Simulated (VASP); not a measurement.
# GeW (Fm-3m) in VASP: settings compared

The runs below take GeW through single point, with B3LYP, PBEsol-based global hybrid with 25 % exact exchange.

All numbers are computed with VASP 6.6.1; they aren't measurements. Logs are shortened: lines on timing, memory, paths and dates and some standing lists are left out, and cuts for length are marked.

### 1 The cell of the first run

Symmetry: Fm-3m, No. 225, cubic system. Conventional cell: a = 5.155 Å, b = 5.155 Å, c = 5.155 Å, α = 90.00°, β = 90.00°, γ = 90.00°. Within 3.4 Å of Ge (site symmetry m-3m) lie 6 W at 2.58 Å. W (site symmetry m-3m) has 6 Ge at 2.58 Å within 3.4 Å.

### 2 Single point, B3LYP

Input file POSCAR:

```
GeW
1.0
    0.0000000000      2.5776100000      2.5776100000
    2.5776100000      0.0000000000      2.5776100000
    2.5776100000      2.5776100000      0.0000000000
Ge W
1 1
Direct
    0.5000000000      0.5000000000      0.5000000000
    0.0000000000      0.0000000000      0.0000000000
```

Input file INCAR.step1:

```
PREC = Accurate
ENCUT = 500
EDIFF = 1E-5
ISMEAR = -1
SIGMA = 0.05
LREAL = False
LASPH = True
NELM = 120
ALGO = Normal
ISIF = 2
LWAVE = True
LCHARG = False
NBANDS = 21
GGA = PE
GGA_COMPAT = False
KPAR = 8
```

Input file INCAR.step2:

```
PREC = Accurate
ENCUT = 500
EDIFF = 1E-6
ISMEAR = -1
SIGMA = 0.05
LREAL = False
LASPH = True
NELM = 120
ALGO = Normal
ISIF = 2
LWAVE = False
LCHARG = False
GGA = B3
LHFCALC = True
AEXX = 0.2
AGGAX = 0.72
AGGAC = 0.81
ALDAC = 0.19
PRECFOCK = Normal
NBANDS = 21
ISTART = 1
GGA_COMPAT = False
KPAR = 8
```

Input file KPOINTS:

```
Automatic mesh
0
Gamma
  5 5 5
```

Potentials or basis: VASP PAW PBE potentials, release 64 (Ge_d, W_sv).

The run is started by

```bash
> cat potpaw_PBE.64/Ge_d/POTCAR potpaw_PBE.64/W_sv/POTCAR > POTCAR
> cp INCAR.step1 INCAR
> mpirun -np 8 vasp_std > vasp.out
> cp INCAR.step2 INCAR
> mpirun -np 8 vasp_std > vasp.out
```

OUTCAR:

```text
PREC = Accurate
   ENCUT = 500
   EDIFF = 1E-6
   ISMEAR = -1
   LREAL = False
   LASPH = True
   NELM = 120
   ISIF = 2
   GGA = B3
   LHFCALC = True
   AEXX = 0.2
   PRECFOCK = Normal
   ISTART = 1

 ion  position               nearest neighbor table
   1  0.500  0.500  0.500-   2 2.58   2 2.58   2 2.58   2 2.58   2 2.58   2 2.58
   2  0.000  0.000  0.000-   1 2.58   1 2.58   1 2.58   1 2.58   1 2.58   1 2.58

  LATTYP: Found a face centered cubic cell.
 ALAT       =     5.1552200000

  Lattice vectors:

 A1 = (   0.0000000000,   2.5776100000,   2.5776100000)
 A2 = (   2.5776100000,   0.0000000000,   2.5776100000)
 A3 = (   2.5776100000,   2.5776100000,   0.0000000000)

Analysis of symmetry for initial positions (statically):
=====================================================================
 Subroutine PRICEL returns:
 Original cell was already a primitive cell.

 Routine SETGRP: Setting up the symmetry group for a
 face centered cubic supercell.

 Subroutine GETGRP returns: Found 48 space group operations
 (whereof 48 operations were pure point group operations)
 out of a pool of 48 trial point group operations.

The static configuration has the point symmetry O_h .

Analysis of symmetry for dynamics (positions and initial velocities):
=====================================================================
 Subroutine PRICEL returns:
 Original cell was already a primitive cell.

 Routine SETGRP: Setting up the symmetry group for a
 face centered cubic supercell.

 Subroutine GETGRP returns: Found 48 space group operations
 (whereof 48 operations were pure point group operations)
 out of a pool of 48 trial point group operations.

The dynamic configuration has the point symmetry O_h .

 Subroutine INISYM returns: Found 48 space group operations
 (whereof 48 operations are pure point group operations),
 and found     1 'primitive' translations

----------------------------------------------------------------------------------------

                                     Primitive cell

  volume of cell :      34.2517

  direct lattice vectors                    reciprocal lattice vectors
     0.000000000  2.577610000  2.577610000    -0.193978143  0.193978143  0.193978143
     2.577610000  0.000000000  2.577610000     0.193978143 -0.193978143  0.193978143
     2.577610000  2.577610000  0.000000000     0.193978143  0.193978143 -0.193978143

  length of vectors
     3.645291021  3.645291021  3.645291021     0.335979998  0.335979998  0.335979998

  position of ions in fractional coordinates (direct lattice)
     0.500000000  0.500000000  0.500000000
     0.000000000  0.000000000  0.000000000

  ion indices of the primitive-cell ions
   primitive index   ion index
                 1           1
                 2           2

----------------------------------------------------------------------------------------

 KPOINTS: Automatic mesh

Automatic generation of k-mesh.
 Grid dimensions read from file:
 generate k-points for:    5    5    5

 Generating k-lattice:

  Cartesian coordinates                     Fractional coordinates (reciprocal lattice)
    -0.038795629  0.038795629  0.038795629     0.200000000  0.000000000  0.000000000
     0.038795629 -0.038795629  0.038795629     0.000000000  0.200000000  0.000000000
     0.038795629  0.038795629 -0.038795629     0.000000000  0.000000000  0.200000000

  Length of vectors
     0.067196000  0.067196000  0.067196000

  Shift w.r.t. Gamma in fractional coordinates (k-lattice)
     0.000000000  0.000000000  0.000000000

 Subroutine IBZKPT returns following result:
 ===========================================

 Found     10 irreducible k-points:

 Following reciprocal coordinates:
            Coordinates               Weight
  0.000000  0.000000  0.000000      1.000000
  0.200000  0.000000  0.000000      8.000000
  0.400000  0.000000  0.000000      8.000000
  0.200000  0.200000  0.000000      6.000000
  0.400000  0.200000  0.000000     24.000000
 -0.400000  0.200000  0.000000     24.000000
 -0.200000  0.200000  0.000000     12.000000
  0.400000  0.400000  0.000000      6.000000
 -0.400000  0.400000  0.000000     12.000000
 -0.400000  0.400000  0.200000     24.000000
   k-points           NKPTS =     10   k-points in BZ     NKDIM =    125   number of bands    NBANDS=     21
   number of dos      NEDOS =    301   number of ions     NIONS =      2
   total plane-waves  NPLWV =  21952
   dimension x,y,z NGX =    28 NGY =   28 NGZ =   28
   dimension x,y,z NGXF=    56 NGYF=   56 NGZF=   56
   ions per type =               1   1
   NGX,Y,Z   is equivalent  to a cutoff of  12.77, 12.77, 12.77 a.u.
   NGXF,Y,Z  is equivalent  to a cutoff of  25.54, 25.54, 25.54 a.u.
 SYSTEM =  unknown system
   PREC   = accura    normal or accurate (medium, high low for compatibility)
   ISTART =      1    job   : 0-new  1-cont  2-samecut
   ICHARG =      0    charge: 1-file 2-atom 10-const
   ISPIN  =      1    spin polarized calculation?
   LNONCOLLINEAR =      F non collinear calculations
   LSORBIT =      F    spin-orbit coupling
   LASPH  =      T    aspherical Exc in radial PAW
   ENCUT  =  500.0 eV  36.75 Ry    6.06 a.u.   6.65  6.65  6.65*2*pi/ulx,y,z
   NELM   =    120;   NELMIN=  2; NELMDL=  0     # of ELM steps
   EDIFF  = 0.1E-05   stopping-criterion for ELM
   LREAL  =      F    real-space projection
   EDIFFG = 0.1E-04   stopping-criterion for IOM
   NSW    =      0    number of steps for IOM
   IBRION =     -1    ionic relax: 0-MD 1-quasi-New 2-CG
   NFREE  =      0    steps in history (QN), initial steepest desc. (CG)
   ISIF   =      2    stress and relaxation
   ISYM   =      3    0-nonsym 1-usesym 2-fastsym
   POTIM  = 0.5000    time-step for ionic-motion
   TEBEG  =    0.0;   TEEND  =   0.0 temperature during run
   PSTRESS=    0.0 pullay stress
   NELECT =      28.0000    total number of electrons
   NUPDOWN=      -1.0000    fix difference up-down
   EMIN   =  10.00;   EMAX   =-10.00  energy-range for DOS
   EFERMI =   0.00;   METHOD = LEGACY
   ISMEAR =    -1;   SIGMA  =   0.05  broadening in eV -4-tet -1-fermi 0-gaus
   EFERMI_NEDOS =   21; number of points for ismear=-14 and -15
   IALGO  =     38    algorithm
   IMIX   =      1    mixing-type and parameters
     AMIX     =   0.40;   BMIX     =  1.00
     AMIX_MAG =   1.60;   BMIX_MAG =  1.00
  volume/ion in A,a.u.               =      17.13       115.57
  Fermi-wavevector in a.u.,A,eV,Ry     =   1.530736  2.892672 31.880529  2.343153
  Thomas-Fermi vector in A             =   2.638178
   LORBIT       =      0    0 simple, 1 ext, 2 COOP (PROOUT), +10 PAW based schemes
   GGA     = B3    functional components
   LHFCALC =     T    Hartree Fock is set to
   PRECFOCK=normal    Normal, Fast or Accurate (Low or Medium for compatibility)
   ENCUT4O =  -1.0   cutoff for four orbital integrals eV
   NKREDX  =     1    reduce k-point grid by
   NKREDY  =     1    reduce k-point grid by
   NKREDZ  =     1    reduce k-point grid by
   AEXX    =    0.2000 exact exchange contribution
   HFSCREEN=    0.0000 screening length (either q_TF or 0.3 A-1)
   HFSCREENC=   0.0000 screening length for correlation (either q_TF or 0.3 A-1)
   ENCUTFOCK=  -1.0 apply spherical cutoff to Coloumb kernel
   IVDW    =     0    specifies the selected vdW correction
   LEPSILON=     F    determine dielectric tensor
   LRPA    =     F    only Hartree local field effects (RPA)
 non-spin polarized calculation
  energy-cutoff  :      500.00
  volume of cell :       34.25
 maximum number of plane-waves:       893
  NGX = 20; NGY = 20; NGZ = 20

 number of electron      27.9999991 magnetization

 Free energy of the ion-electron system (eV)
  ---------------------------------------------------
  ext. energy  EPLUGINS =         0.00000000
  ---------------------------------------------------
  free energy    TOTEN  =       -16.92039642 eV

  energy without entropy =      -16.91197014  energy(sigma->0) =      -16.91618328

 E-fermi :   9.5802     XC(G=0):  -9.8659

 val. band max:        9.5420090589   @ k =   0.4000   0.0000   0.0000
 cond. band min:       9.9534273734   @ k =  -0.2000   0.2000   0.0000
 fundamental gap:      0.4114183145
 Fermi energy:         9.5802206302

 k-point     1 :       0.0000    0.0000    0.0000
  band No.  band energies     occupation
      1     -68.5235      2.00000
      2     -31.7539      2.00000
      3     -31.7537      2.00000
      4     -31.7537      2.00000
      5     -18.2066      2.00000
      6     -18.2066      2.00000
[... 13 lines left out ...]
     20      18.7260      0.00000
     21      25.7721      0.00000

 k-point     2 :       0.2000    0.0000    0.0000
  band No.  band energies     occupation
      1     -68.5218      2.00000
      2     -31.8035      2.00000
      3     -31.7644      2.00000
      4     -31.7642      2.00000
      5     -18.1928      2.00000
      6     -18.1928      2.00000
[... 13 lines left out ...]
     20      20.6199      0.00000
     21      22.5344      0.00000

 k-point     3 :       0.4000    0.0000    0.0000
  band No.  band energies     occupation
      1     -68.5192      2.00000
      2     -31.8840      2.00000
      3     -31.7813      2.00000
      4     -31.7811      2.00000
      5     -18.1710      2.00000
      6     -18.1710      2.00000
[... 13 lines left out ...]
     20      19.4681      0.00000
     21      19.4681      0.00000
[... 121 lines left out ...]
 k-point     9 :      -0.4000    0.4000    0.0000
  band No.  band energies     occupation
      1     -68.5173      2.00000
      2     -31.8733      2.00000
      3     -31.8331      2.00000
      4     -31.8080      2.00000
      5     -18.1956      2.00000
      6     -18.1842      2.00000
[... 13 lines left out ...]
     20      21.5618      0.00000
     21      23.1852      0.00000

 k-point    10 :      -0.4000    0.4000    0.2000
  band No.  band energies     occupation
      1     -68.5176      2.00000
      2     -31.8642      2.00000
      3     -31.8332      2.00000
      4     -31.8053      2.00000
      5     -18.1939      2.00000
      6     -18.1748      2.00000
[... 13 lines left out ...]
     20      21.0153      0.00000
     21      21.1339      0.00000

------------------------ aborting loop because EDIFF is reached ----------------------------------------

  FORCE on cell =-STRESS in cart. coord.  units (eV):
  Direction    XX          YY          ZZ          XY          YZ          ZX
  --------------------------------------------------------------------------------------
  -------------------------------------------------------------------------------------
  Total        0.4467212      0.4467212      0.4467212     -0.0000000     -0.0000000      0.0000000
  in kB       20.8961133     20.8961133     20.8961133     -0.0000000     -0.0000000      0.0000000
  external PRESSURE =      20.8961133 kB  Pullay stress =       0.0000000 kB

 VOLUME and BASIS-vectors are now :
 -----------------------------------------------------------------------------
  energy-cutoff  :      500.00
  volume of cell :       34.25
      direct lattice vectors                 reciprocal lattice vectors
     0.000000000  2.577610000  2.577610000    -0.193978143  0.193978143  0.193978143
     2.577610000  0.000000000  2.577610000     0.193978143 -0.193978143  0.193978143
     2.577610000  2.577610000  0.000000000     0.193978143  0.193978143 -0.193978143

 POSITION                                       TOTAL-FORCE (eV/Angst)
 -----------------------------------------------------------------------------------
      2.57761      2.57761      2.57761        -0.000000     -0.000000     -0.000000
      0.00000      0.00000      0.00000         0.000000      0.000000      0.000000
 -----------------------------------------------------------------------------------
    total drift:                                0.000000      0.000000      0.000000

  FREE ENERGIE OF THE ION-ELECTRON SYSTEM (eV)
  ---------------------------------------------------
  free  energy   TOTEN  =       -16.9203964203 eV

  energy  without entropy=      -16.9119701389  energy(sigma->0) =      -16.91618328
```

It took 11 min on 8 MPI ranks of AMD EPYC 7R43 (Zen 3), shared host; peak memory 0.13 GiB.

Results:

* Free energy: -16.9204 eV
* Pressure: 2.1 GPa
* Band gap on the k mesh: zero (bands 14 and 15 overlap by 2.09 eV)

Levels at points of the mesh, in eV from the Fermi level:
```tsv
k point	band 10	band 11	band 12	band 13	band 14	band 15	band 16	band 17	band 18	band 19
(0.00, 0.00, 0.00)	-14.08	-2.46	-2.46	-2.46	-1.68	-1.68	2.58	2.58	2.58	8.38
```

Caveat: the k points lie up to 0.42 Å⁻¹ apart, too coarse for converged energies and pressures of a metal; the PAW data sets were made with another functional, which shifts forces and pressure a little; spin-orbit coupling is left out, which moves the levels of the heavy elements.

### 3 Single point, PBEsol-based global hybrid with 25 % exact exchange

This run uses another cell than the first one, of 16.24 Å³/atom.

Input file POSCAR:

```
GeW
1.0
    0.0000000000      2.5322629037      2.5322629037
    2.5322629037      0.0000000000      2.5322629037
    2.5322629037      2.5322629037      0.0000000000
Ge W
1 1
Direct
    0.5000000000      0.5000000000      0.5000000000
    0.0000000000      0.0000000000      0.0000000000
```

Input file INCAR.step1:

```
PREC     = Accurate       # precision mode
ENCUT    = 500            # plane-wave cutoff, eV
EDIFF    = 1E-5           # SCF threshold, eV
ISMEAR   = -1             # smearing method
SIGMA    = 0.05           # smearing width, eV
LREAL    = False          # projectors in reciprocal space
LASPH    = True           # aspherical terms in the spheres
NELM     = 120            # most SCF steps
ALGO     = Normal         # electronic algorithm
ISIF     = 2              # what is computed and relaxed
LWAVE    = True           # write WAVECAR
LCHARG   = False          # write CHGCAR
GGA      = PE             # functional
NBANDS   = 21             # bands
GGA_COMPAT= False        
KPAR     = 8
```

Input file INCAR.step2:

```
PREC     = Accurate       # precision mode
ENCUT    = 500            # plane-wave cutoff, eV
EDIFF    = 1E-6           # SCF threshold, eV
ISMEAR   = -1             # smearing method
SIGMA    = 0.05           # smearing width, eV
LREAL    = False          # projectors in reciprocal space
LASPH    = True           # aspherical terms in the spheres
NELM     = 120            # most SCF steps
ALGO     = Normal         # electronic algorithm
ISIF     = 2              # what is computed and relaxed
LWAVE    = False          # write WAVECAR
LCHARG   = False          # write CHGCAR
GGA      = PS             # functional
LHFCALC  = True           # exact exchange
AEXX     = 0.25           # exact-exchange fraction
PRECFOCK = Normal       
ISTART   = 1            
NBANDS   = 21             # bands
GGA_COMPAT= False        
KPAR     = 8
```

Input file KPOINTS:

```
regular mesh
0
Gamma
  5 5 5
```

Potentials or basis: VASP PAW PBE potentials, release 64 (Ge_d, W_sv).

The run is started by

```bash
> cat potpaw_PBE.64/Ge_d/POTCAR potpaw_PBE.64/W_sv/POTCAR > POTCAR
> cp INCAR.step1 INCAR
> mpirun -np 8 vasp_std > vasp.out
> cp INCAR.step2 INCAR
> mpirun -np 8 vasp_std > vasp.out
```

Run time: 5 min. Hardware: 8 MPI ranks of Intel Xeon Platinum 8259CL at 2.50GHz (Skylake/Cascade Lake), shared host; peak memory 0.16 GiB.

Results (log left out):

* Free energy: -20.8654 eV
* Pressure: 0.3 GPa
* Band gap on the k mesh: zero (bands 14 and 15 overlap by 2.41 eV)

Levels at points of the mesh, in eV from the Fermi level:
```tsv
k point	band 12	band 13	band 14	band 15	band 16	band 17
(0.00, 0.00, 0.00)	-2.85	-2.85	-1.91	-1.91	2.85	2.85
```

Caveat: the k points lie up to 0.43 Å⁻¹ apart, too coarse for converged energies and pressures of a metal; the PAW data sets were made with another functional, which shifts forces and pressure a little; spin-orbit coupling is left out, which moves the levels of the heavy elements.

The gap in the log of VASP goes by the Fermi energy; the results here count the filled bands.